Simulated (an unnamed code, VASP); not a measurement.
## Ga2O: VASP beside the unnamed code

Contents of INCAR:

```
SYSTEM = Ga2O
PREC = Accurate ; ENCUT = 600
EDIFF = 1E-6 ; ISMEAR = 0
SIGMA = 0.1 ; LREAL = .False.
LASPH = .True. ; NELM = 150
ALGO = Normal ; ISIF = 3
LWAVE = .False. ; LCHARG = .False.
ISPIN = 2 ; MAGMOM = 0 0 0 0 1 1
LORBIT = 11 ; GGA = PE
IBRION = 2 ; NSW = 90
EDIFFG = -0.04
```

Contents of KPOINTS:

```
Automatic mesh
0
Gamma
  4 4 4
  0 0 0
```

The input POSCAR:

```
Ga2O
1.0
   -2.9466476400      2.9466476400      2.4389633600
    2.9466476400     -2.9466476400      2.4389633600
    2.9466476400      2.9466476400     -2.4389633600
Ga O
4 2
Direct
    0.1606607400      0.6606607400      0.8213214900
    0.3393392600      0.1606607400      0.5000000000
    0.6606607400      0.8393392600      0.5000000000
    0.8393392600      0.3393392600      0.1786785100
    0.7500000000      0.7500000000      0.0000000000
    0.2500000000      0.2500000000      0.0000000000
```

Input for the unnamed code:

```yaml
crystal:
  lattice:
    - [-2.94664764, 2.94664764, 2.43896336]
    - [2.94664764, -2.94664764, 2.43896336]
    - [2.94664764, 2.94664764, -2.43896336]
  atoms:
    - { symbol: Ga, position: [0.16066074, 0.66066074, 0.82132149] }
    - { symbol: Ga, position: [0.33933926, 0.16066074, 0.5] }
    - { symbol: Ga, position: [0.66066074, 0.83933926, 0.5] }
    - { symbol: Ga, position: [0.83933926, 0.33933926, 0.17867851] }
    - { symbol: O, position: [0.75, 0.75, 0.0], spin: 1.0 }
    - { symbol: O, position: [0.25, 0.25, 0.0], spin: 1.0 }
basis:
  ecutwfc: 420
kpoints:
  mp_grid: { grid: [4, 4, 4] }
hamiltonian:
  xc: pbe
scf:
  occupations: { method: gaussian, width: 0.1 }
  lower_state_search: "off"
output:
  forces: true
  stress: true
  eigenvalues: true
  populations: true
magnetization:
  spin_polarized: true
relax:
  adjacent_minimum: "off"
  f_tol: 0.04
  max_steps: 70
  cell: { stress_tol: 0.4 }
```

Change from the starting cell: species swapped into the PtPb2 type (I4/mcm, No. 140).

Alike in both runs: task relaxation of cell and atoms; functional PBE; k mesh 4 × 4 × 4; occupations gaussian, width 0.1 eV; collinear spin.

|  | VASP | unnamed code |
| --- | --- | --- |
| version | VASP 6.6.1 | unnamed code |
| potentials or method | VASP PAW PBE potentials, release 64 (Ga_d, O) | scalar-relativistic, plane waves, PAW |
| plane-wave cutoff (eV) | 600 | 420 |
| valence electrons in the cell | 64 | 64 |

The unnamed code gave:

* gap on the k mesh at the Fermi level, each at its own relaxed structure (eV): none
* net moment per atom (μB): 0.00
* relaxed volume (Å³/atom): 14.91
* relaxed length of the cell vector where the two differ most in proportion (Å): 4.889

Q: Estimate VASP's values.

A: gap on the k mesh at the Fermi level, each at its own relaxed structure (eV): none; net moment per atom (μB): 0.00; relaxed volume (Å³/atom): 14.83; relaxed length of the cell vector where the two differ most in proportion (Å): 4.878.

A gap of «none» marks a metal or a gap that the smearing closes. The unnamed code's warnings: filled band counts differ across k points, seeded moment not kept.

The k mesh is coarse, so the values compare programs but aren't converged.

Run times:

|  | VASP | unnamed code |
| --- | --- | --- |
| wall time | not given | 20 s |
| run on | 1 core | 1 thread |
| processor | AMD EPYC 7R13 (Zen 3) | AMD EPYC 9R45 (Zen 5) |
| launch command | `mpirun -np 1 vasp_std > vasp.out` | `dft run input.yaml --threads 1 --pin off --max-ram 2560MiB --backend cpu --events-out ev --progress --plain --runs-dir out` |

Each run was timed once on a host shared with other jobs, which can slow it. The unnamed code's time covers its whole relaxation, of 10 steps. The unnamed code was a development build.
